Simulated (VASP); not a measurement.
A run of VASP 6.6.1:

Contents of INCAR:

```
ALGO = Fast
EDIFF = 1E-8
ENCUT = 520
GGA = PE
ISIF = 2
ISMEAR = -1
LASPH = True
LCHARG = False
LEFG = True
LREAL = Auto
LWAVE = False
NBANDS = 74
NELM = 100
PREC = Accurate
SIGMA = 0.02
```

The input KPOINTS:

```
k-points
0
Gamma
  4 4 3
```

File POSCAR:

```
CrO3
1.0
    5.5608710000      0.0000000000      0.0000000000
    0.0000000000      5.3382710000      0.0000000000
    0.0000000000      0.0000000000      8.6665140000
Cr O
4 12
Direct
    0.2262050000      0.5715010000      0.6896500000
    0.2737950000      0.0715010000      0.1896500000
    0.7262050000      0.9284990000      0.6896500000
    0.7737950000      0.4284990000      0.1896500000
    0.2198410000      0.8939400000      0.3331500000
    0.0811070000      0.3311240000      0.1952500000
    0.2731580000      0.4132830000      0.5368020000
    0.2268420000      0.9132830000      0.0368020000
    0.4188930000      0.8311240000      0.6952500000
    0.2801590000      0.3939400000      0.8331500000
    0.7198410000      0.6060600000      0.3331500000
    0.5811070000      0.1688760000      0.1952500000
    0.7731580000      0.0867170000      0.5368020000
    0.7268420000      0.5867170000      0.0368020000
    0.9188930000      0.6688760000      0.6952500000
    0.7801590000      0.1060600000      0.8331500000
```

Potentials or basis: VASP PAW PBE potentials, release 64 (Cr_pv, O).

The run is started by

```sh
$ cat potpaw_PBE.64/Cr_pv/POTCAR potpaw_PBE.64/O/POTCAR > POTCAR
$ mpirun -np 1 vasp_std > vasp.out
```

Hardware: 1 thread of Intel(R) Xeon(R) Platinum 8488C (Sapphire Rapids) (shared host).

Question: How long does it take, and how much memory?

Answer: It took 14 min on 1 thread of Intel(R) Xeon(R) Platinum 8488C (Sapphire Rapids), with other jobs on the host, peak memory 0.42 GiB. Counts: scf iterations 32, k points 18.
